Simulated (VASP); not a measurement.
A run of VASP 6.6.1:

INCAR

```
ALGO = Normal
DIPOL = 0.5 0.5 0.286
EDIFF = 1E-6
ENCUT = 520
GGA = PE
IDIPOL = 3
ISIF = 2
ISMEAR = 0
LASPH = T
LCHARG = T
LDIPOL = T
LELF = T
LREAL = F
LVACPOTAV = T
LVHAR = T
LWAVE = F
NBANDS = 22
NELM = 100
PREC = Accurate
SIGMA = 0.1
```

File KPOINTS:

```
k-points
0
Gamma
  12 12 1
```

The input POSCAR:

```
NaAu2
1.0
    4.9720043986      0.0000000031      0.0000000000
   -2.4860022020      4.3058821154      0.0000000000
    0.0000000000      0.0000000000     31.4774896000
Na Au
1 2
Direct
    0.0000000000      0.0000000000      0.2859186077
    0.6666666667      0.3333333333      0.2859881435
    0.3333333333      0.6666666667      0.2858490718
```

Potentials or basis: VASP PAW PBE potentials, release 64 (Na_pv, Au).

Command:

```console
$ cat potpaw_PBE.64/Na_pv/POTCAR potpaw_PBE.64/Au/POTCAR > POTCAR
$ mpirun -np 1 vasp_std > vasp.out
```

Hardware: 1 thread of Intel(R) Xeon(R) 6975P-C (Granite Rapids), with other jobs on the host.

Estimate the wall time of this run.

Wall time 5 min on 1 thread of Intel(R) Xeon(R) 6975P-C (Granite Rapids), with other jobs on the host, peak memory 0.88 GiB. Counts: scf iterations 21, k points 19.
